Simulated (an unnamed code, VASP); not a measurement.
TaN in VASP and in the unnamed code

The input INCAR:

```
SYSTEM = TaN
  PREC = Accurate
  ENCUT = 700
  EDIFF = 1E-6
  ISMEAR = 0
  SIGMA = 0.15
  LREAL = .FALSE.
  LASPH = .TRUE.
  NELM = 120
  ALGO = Normal
  ISIF = 2
  LWAVE = .FALSE.
  LCHARG = .FALSE.
  GGA = PE
  NBANDS = 26
  GGA_COMPAT = .FALSE.
```

KPOINTS

```
Automatic mesh
0
G
  14 14 10
  0 0 0
```

Contents of POSCAR:

```
TaN
1.0
    0.0000000000     -2.2081122572     -2.2081122572
    0.0000000000      2.2081122572     -2.2081122572
    4.4162245144      0.0000000000      0.0000000000
Ta N
2 2
Direct
    0.5000000000      0.5000000000     -0.0068336334
    0.0000000000      0.0000000000      0.5068336334
    0.5000000000      0.5000000000      0.4845569446
    0.0000000000      0.0000000000      0.0154430554
```

Input for the unnamed code:

```yaml
crystal:
  lattice:
    - [0.0, -2.2081122572, -2.2081122572]
    - [0.0, 2.2081122572, -2.2081122572]
    - [4.4162245144, 0.0, 0.0]
  atoms:
    - { symbol: Ta, position: [0.5, 0.5, -0.0068336334] }
    - { symbol: Ta, position: [0.0, 0.0, 0.5068336334] }
    - { symbol: "N", position: [0.5, 0.5, 0.4845569446] }
    - { symbol: "N", position: [0.0, 0.0, 0.0154430554] }
basis:
  ecutwfc: 520.0
kpoints:
  mp_grid: { grid: [14, 14, 10] }
hamiltonian:
  xc: pbe
  pseudopotentials: { kind: paw, paw: { folder: soft_1 } }
scf:
  occupations: { method: gaussian, width: 0.15 }
output:
  forces: true
  stress: true
  eigenvalues: true
```

Change from the starting cell: mode 1 frozen in at -0.068 Å and mode 2 at +0.000 Å (largest displacements).

Alike in both runs: task single point; functional PBE; k mesh 14 × 14 × 10; occupations gaussian, width 0.15 eV; no spin polarisation.

|  | VASP | unnamed code |
| --- | --- | --- |
| version | VASP 6.6.1 | unnamed code |
| potentials or method | VASP PAW PBE potentials, release 64 (Ta_sv_GW, N) | scalar-relativistic, plane waves, PAW |
| plane-wave cutoff (eV) | 700 | 520 |
| valence electrons in the cell | 36 | 36 |

The unnamed code gave:

| Property | Result |
| --- | --- |
| gap on the k mesh at the Fermi level (eV) | none |
| pressure (GPa) | 0.0 |
| traceless stress, the component that is largest in VASP (GPa) | 2.76 |
| rms of the force components (eV/Å) | 0.413 |

Task: Which values does VASP return?

Result: gap on the k mesh at the Fermi level (eV): none; pressure (GPa): 0.1; traceless stress, the component that is largest in VASP (GPa): 2.76; rms of the force components (eV/Å): 0.416.

Atom by atom the forces differ by 0.004 eV/Å (rms over components). A gap of «none» marks a metal or a gap that the smearing closes. The functional is the same, so the differences come from potentials, cutoffs and numerics.

Neither program's run includes spin-orbit coupling.

Time and hardware:

|  | VASP | unnamed code |
| --- | --- | --- |
| wall time | not given | 17 s |
| run on | 1 core | 2 threads |
| processor | AMD EPYC 9R45 (Zen 5) | Arm Neoverse N1 |
| launch command | `mpirun -np 1 vasp_std > vasp.out` | `dft run input.yaml --threads 2 --pin off --max-ram 4096MiB --backend cpu --events-out ev --progress --plain --runs-dir out` |

Each run was timed once on a host shared with other jobs, which can slow it. A run may also have computed things that aren't shown. The unnamed code was a development build. These times show the scale of the cost.
